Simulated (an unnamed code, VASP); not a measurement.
**Rh in VASP and in the unnamed code**

Contents of INCAR:

```
PREC = Accurate
ENCUT = 520
EDIFF = 1E-7
ISMEAR = 0
SIGMA = 0.15
LREAL = False
LASPH = True
NELM = 100
ALGO = Fast
ISIF = 2
LWAVE = False
LCHARG = False
NBANDS = 38
```

KPOINTS

```
regular mesh
0
Gamma
  18 18 6
```

File POSCAR:

```
Rh
1.0
    2.4137201543      0.0000000000      0.0000000000
   -1.2068600771      2.4277066301      0.0000000000
    0.0000000000      0.0000000000      8.9849559882
Rh
4
Direct
    0.0000000000      0.0000000000      0.0000000000
    0.3333333333      0.6666666667      0.2500000000
    0.0000000000      0.0000000000      0.5000000000
    0.6666666667      0.3333333333      0.7500000000
```

Input for the unnamed code:

```yaml
crystal:
  lattice:
    - [2.4137201543, 0.0, 0.0]
    - [-1.2068600771, 2.4277066301, 0.0]
    - [0.0, 0.0, 8.9849559882]
  atoms:
    - { symbol: Rh, position: [0.0, 0.0, 0.0] }
    - { symbol: Rh, position: [0.3333333333, 0.6666666667, 0.25] }
    - { symbol: Rh, position: [0.0, 0.0, 0.5] }
    - { symbol: Rh, position: [0.6666666667, 0.3333333333, 0.75] }
basis:
  ecutwfc: 420
kpoints:
  mp_grid: { grid: [18, 18, 6] }
hamiltonian:
  xc: lda
  pseudopotentials: { kind: paw, paw: { folder: soft_1 } }
scf:
  occupations: { method: gaussian, width: 0.15 }
output:
  forces: true
  stress: true
  eigenvalues: true
```

Change from the starting cell: strain +e along x and -e along y -0.0733, strain +e along z and -e/2 along x and y +0.0367.

Alike in both runs: task single point; functional LDA; k mesh 18 × 18 × 6; occupations gaussian, width 0.15 eV; no spin polarisation.

|  | VASP | unnamed code |
| --- | --- | --- |
| version | VASP 6.6.1 | unnamed code |
| potentials or method | VASP PAW LDA potentials, release 64 (Rh_pv), cutoff 520 eV | scalar-relativistic, plane waves, PAW |
| valence electrons in the cell | 60 | 68 |

```tsv
	VASP	unnamed code	unnamed code less VASP
gap on the k mesh at the Fermi level (eV)	none	none	-
pressure (GPa)	11.2	10.3	-0.94
traceless stress, the component that is largest in VASP (GPa)	45.61	45.39	-0.223
rms of the force components (eV/Å)	0.109	0.107	-0.0025
```

LDA's correlation is that of Perdew and Zunger in VASP and of Perdew and Wang (1992) in the unnamed code. Atom by atom the forces differ by 0.003 eV/Å (rms over components). A gap of «none» marks a metal or a gap that the smearing closes. VASP's potentials hold 60 valence electrons a cell and the unnamed code's 68, so a difference there can come from the potentials and not from the codes.

Run times:

- unnamed code: 32 s of wall time on 2 threads of an Arm Neoverse N1, started by `dft run input.yaml --threads 2 --pin off --max-ram 4096MiB --backend cpu --events-out ev --progress --plain --runs-dir out`.

Each time is that of a single run on a host shared with other jobs, which can slow it. A run may also have computed things that aren't shown. The unnamed code was a development build. These times show the scale of the cost.
